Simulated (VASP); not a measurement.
Wanted: the native input for a VASP 6.6.1 run.

| Item | Value |
| --- | --- |
| Task | single point |
| Functional | PBE |
| Potentials or basis | VASP PAW PBE potentials, release 64 (Mg, Cd, Te) |
| Cutoff | 520 eV |
| k mesh | 6 × 6 × 2 |
| Occupations | gaussian, width 0.02 eV |
| Spin | no spin polarisation |
| Dipole correction | no |
| Further INCAR settings | ALGO = Normal; EDIFF = 1e-06; NBANDS = 46 |

The structure of Mg2CdTe3 lies in POSCAR:

```
Mg2CdTe3
1.0
    4.6334553017      0.0000000289      0.0000000000
   -2.3167276758      4.0126899841      0.0000000000
    0.0000000000      0.0000000000     22.6465913000
Mg Cd Te
4 2 6
Direct
    0.3333333333      0.6666666667      0.6642390000
    0.3333333333      0.6666666667      0.9994670000
    0.6666666667      0.3333333333      0.1642390000
    0.6666666667      0.3333333333      0.4994670000
    0.3333333333      0.6666666667      0.3332200000
    0.6666666667      0.3333333333      0.8332200000
    0.3333333333      0.6666666667      0.1242230000
    0.3333333333      0.6666666667      0.4597560000
    0.3333333333      0.6666666667      0.7890940000
    0.6666666667      0.3333333333      0.2890940000
    0.6666666667      0.3333333333      0.6242230000
    0.6666666667      0.3333333333      0.9597560000
```

These files were run (other wordings do the same):

INCAR

```
SYSTEM = Mg2CdTe3
PREC     = Accurate       ! precision mode
ENCUT    = 520            ! plane-wave cutoff, eV
EDIFF    = 1E-6           ! SCF threshold, eV
ISMEAR   = 0              ! smearing method
SIGMA    = 0.02           ! smearing width, eV
LREAL    = .FALSE.        ! projectors in reciprocal space
LASPH    = .TRUE.         ! aspherical terms in the spheres
NELM     = 80             ! most SCF steps
ALGO     = Normal         ! electronic algorithm
ISIF     = 2              ! what is computed and relaxed
LWAVE    = .FALSE.        ! write WAVECAR
LCHARG   = .TRUE.         ! write CHGCAR
GGA      = PE             ! functional
LELF     = .TRUE.         ! ELF
LVHAR    = .TRUE.       
NBANDS   = 46             ! bands
```

KPOINTS

```
Automatic mesh
0
G
  6 6 2
  0 0 0
```

Potentials or basis: VASP PAW PBE potentials, release 64 (Mg, Cd, Te).

Launch:

```console
$ cat potpaw_PBE.64/Mg/POTCAR potpaw_PBE.64/Cd/POTCAR potpaw_PBE.64/Te/POTCAR > POTCAR
$ mpirun -np 1 vasp_std > vasp.out
```

Results of the run:

The pressure is 0.0 GPa. The largest force is 0.019 eV/Å. The band gap on the k mesh is 1.49 eV.

Caveat: spin-orbit coupling is left out, which moves the levels of the heavy elements.

Wall time 6.4 min on 1 thread of Intel(R) Xeon(R) Processor (Emerald Rapids) (shared host), peak memory 0.64 GiB.
